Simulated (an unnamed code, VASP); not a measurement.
BAs: VASP beside the unnamed code

INCAR

```
ALGO = Normal ; EDIFF = 1E-6
EDIFFG = -0.01 ; ENCUT = 600
GGA = PE ; IBRION = 2
ISIF = 3 ; ISMEAR = 0
LASPH = T ; LCHARG = F
LREAL = F ; LWAVE = F
NELM = 60 ; NSW = 100
PREC = Accurate ; SIGMA = 0.1
```

KPOINTS

```
k-points
0
Gamma
  14 14 14
```

POSCAR

```
BAs
1.0
    0.0000000000      3.0064140754      3.0064140754
    3.0064140754      0.0000000000      3.0064140754
    3.0064140754      3.0064140754      0.0000000000
B As
2 2
Direct
    0.0000000000      0.0000000000      0.0000000000
    0.2500000000      0.2500000000      0.2500000000
    0.5000000000      0.5000000000      0.5000000000
    0.7500000000      0.7500000000      0.7500000000
```

Input for the unnamed code:

```yaml
crystal:
  lattice:
    - [0.0, 3.0064140754, 3.0064140754]
    - [3.0064140754, 0.0, 3.0064140754]
    - [3.0064140754, 3.0064140754, 0.0]
  atoms:
    - { symbol: B, position: [0.0, 0.0, 0.0] }
    - { symbol: B, position: [0.25, 0.25, 0.25] }
    - { symbol: As, position: [0.5, 0.5, 0.5] }
    - { symbol: As, position: [0.75, 0.75, 0.75] }
basis:
  ecutwfc: 420
kpoints:
  mp_grid: { grid: [14, 14, 14] }
hamiltonian:
  xc: pbe
scf:
  occupations: { method: gaussian, width: 0.1 }
output:
  forces: true
  stress: true
  eigenvalues: true
relax:
  adjacent_minimum: "off"
  f_tol: 0.01
  max_steps: 80
  cell: { stress_tol: 0.05 }
```

Alike in both runs: task relaxation of cell and atoms; functional PBE; k mesh 14 × 14 × 14; occupations gaussian, width 0.1 eV; no spin polarisation.

|  | VASP | unnamed code |
| --- | --- | --- |
| version | VASP 6.6.1 | unnamed code |
| potentials or method | VASP PAW PBE potentials, release 64 (B, As) | scalar-relativistic, plane waves, PAW |
| plane-wave cutoff (eV) | 600 | 420 |
| valence electrons in the cell | 16 | 36 |

The unnamed code gave:

| Property | Result |
| --- | --- |
| gap on the k mesh at the Fermi level, each at its own relaxed structure (eV) | none |
| relaxed volume (Å³/atom) | 13.48 |
| relaxed length of the cell vector where the two differ most in proportion (Å) | 4.241 |

Problem. Which values does VASP return?

Solution. gap on the k mesh at the Fermi level, each at its own relaxed structure (eV): none; relaxed volume (Å³/atom): 13.50; relaxed length of the cell vector where the two differ most in proportion (Å): 4.243.

A gap of «none» marks a metal or a gap that the smearing closes. VASP's potentials hold 16 valence electrons a cell and the unnamed code's 36, so a difference there can come from the potentials and not from the codes.

Noted on VASP's run: too few bands were computed for a metal, which touches its energy and stress.

Time and hardware:

|  | VASP | unnamed code |
| --- | --- | --- |
| wall time | not given | 26 s |
| run on | 1 core | 1 thread |
| processor | AMD EPYC 9R45 (Zen 5) | Arm Neoverse V2 |
| launch command | `mpirun -np 1 vasp_std > vasp.out` | `dft run input.yaml --threads 1 --pin off --max-ram 2560MiB --backend cpu --events-out ev --progress --plain --runs-dir out` |

Each run was timed once on a host shared with other jobs, which can slow it. The unnamed code's time covers its whole relaxation, of 4 steps. The unnamed code was a development build. These times show the scale of the cost.
